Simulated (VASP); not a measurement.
**BeZn3Se4: single point with PBE**

Crystal: BeZn3Se4.

```xyz
8
Lattice="-2.7382 2.7382 5.4764 2.7382 -2.7382 5.4764 2.7382 2.7382 -5.4764" Properties=species:S:1:pos:R:3 pbc="T T T"
Be    0.0000    0.0000    0.0000
Zn    0.0000    2.7382    2.7382
Zn    0.0000    0.0000    5.4764
Zn    2.7382    0.0000    2.7382
Se   -1.3691    1.3691    6.8455
Se    1.3691    1.3691    4.1073
Se    1.3691   -1.3691    6.8455
Se    1.3691    1.3691   -1.3691
```

```yaml
Program: VASP 6.6.1
Task: single point
Functional: PBE
Potentials_or_basis: VASP PAW PBE potentials, release 64 (Be, Zn, Se)
Cutoff: 520 eV
k_mesh: 4 × 4 × 4
Occupations: gaussian, width 0.1 eV
Spin: no spin polarisation
```

```yaml
Pressure: 5.9 GPa
Largest_force: 1.527 eV/Å
Band_gap_on_the_k_mesh: 2.05 eV
```

Forces in eV/Å, atoms in the order of the input:
```
Be   0.000  0.000  0.000
Zn   0.000  0.000  0.000
Zn   0.000  0.000  0.000
Zn   0.000  0.000  0.000
Se  -0.889  0.889 -0.868
Se   0.889  0.889  0.868
Se   0.889 -0.889 -0.868
Se  -0.889 -0.889  0.868
```

Levels at points of the mesh, in eV from the valence-band top:
| k point | band 29 | band 30 | band 31 | band 32 | band 33 | band 34 |
| --- | --- | --- | --- | --- | --- | --- |
| (0.00, 0.00, 0.00) | 0.00 | 0.00 | 0.00 | 2.05 | 2.75 | 3.60 |
| (0.50, 0.00, 0.00) | -1.89 | -1.15 | -0.95 | 4.53 | 4.57 | 4.75 |
| (0.50, 0.50, 0.00) | -0.97 | -0.86 | -0.84 | 2.85 | 3.02 | 4.37 |
| (0.50, 0.50, 0.50) | -1.54 | -1.33 | -1.33 | 2.76 | 2.76 | 3.52 |

Wall time 110 s on 1 thread of Intel(R) Xeon(R) Platinum 8488C (Sapphire Rapids), with other jobs on the host, peak memory 0.38 GiB.

Caveat: the cell stands under pressure; forces of over 1 eV/Å act on the atoms, so gaps and moduli don't describe the material at rest.
